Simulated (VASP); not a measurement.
Here is a VASP 6.6.1 calculation.

Contents of INCAR:

```
PREC = Accurate
ENCUT = 600
EDIFF = 1E-6
ISMEAR = -1
SIGMA = 0.02
LREAL = False
LASPH = True
NELM = 60
ALGO = Normal
ISIF = 3
LWAVE = False
LCHARG = False
GGA = PS
IBRION = 2
NSW = 80
EDIFFG = -0.005
```

Contents of KPOINTS:

```
regular mesh
0
Gamma
  6 6 6
```

The input POSCAR:

```
KMgF3
1.0
    4.0541864013      0.0000000000      0.0000000000
    0.0000000000      4.0541864013      0.0000000000
    0.0000000000      0.0000000000      4.0541864013
K Mg F
1 1 3
Direct
    0.5000000000      0.5000000000      0.5000000000
    0.0000000000      0.0000000000      0.0000000000
    0.5000000000      0.0000000000      0.0000000000
    0.0000000000      0.5000000000      0.0000000000
    0.0000000000      0.0000000000      0.5000000000
```

Potentials or basis: VASP PAW PBE potentials, release 64 (K_sv, Mg, F).

Launch:

```sh
$ cat potpaw_PBE.64/K_sv/POTCAR potpaw_PBE.64/Mg/POTCAR potpaw_PBE.64/F/POTCAR > POTCAR
$ mpirun -np 1 vasp_std > vasp.out
```

Q: What does it give for the band gap on the k mesh?

A: 7.15 eV (least direct gap 7.47 eV).

Q: What does it give for the relaxed cell?

A: a = 3.982 Å, b = 3.982 Å, c = 3.982 Å, α = 90.00°, β = 90.00°, γ = 90.00°.

Q: Estimate the relaxed volume.

A: 12.63 Å³/atom.

Step by step:
```csv
step,energy change (eV),largest force (eV/Å),pressure (GPa),volume (Å³)
1,0.0000,0.0000,-3.53,66.64
2,-0.0387,0.0000,-0.80,63.85
3,-0.0404,0.0000,-0.02,63.16
```

Caveat: the PAW data sets were made with another functional, which shifts forces and pressure a little. Expect the measured gap to be larger: semilocal functionals such as PBEsol lack the derivative discontinuity.

Run time: the PBEsol cell relaxation behind this (5 atoms in its input) took 49 s of wall time on one MPI rank of Intel Xeon Platinum 8259CL (Skylake/Cascade Lake). The host was shared with other jobs.
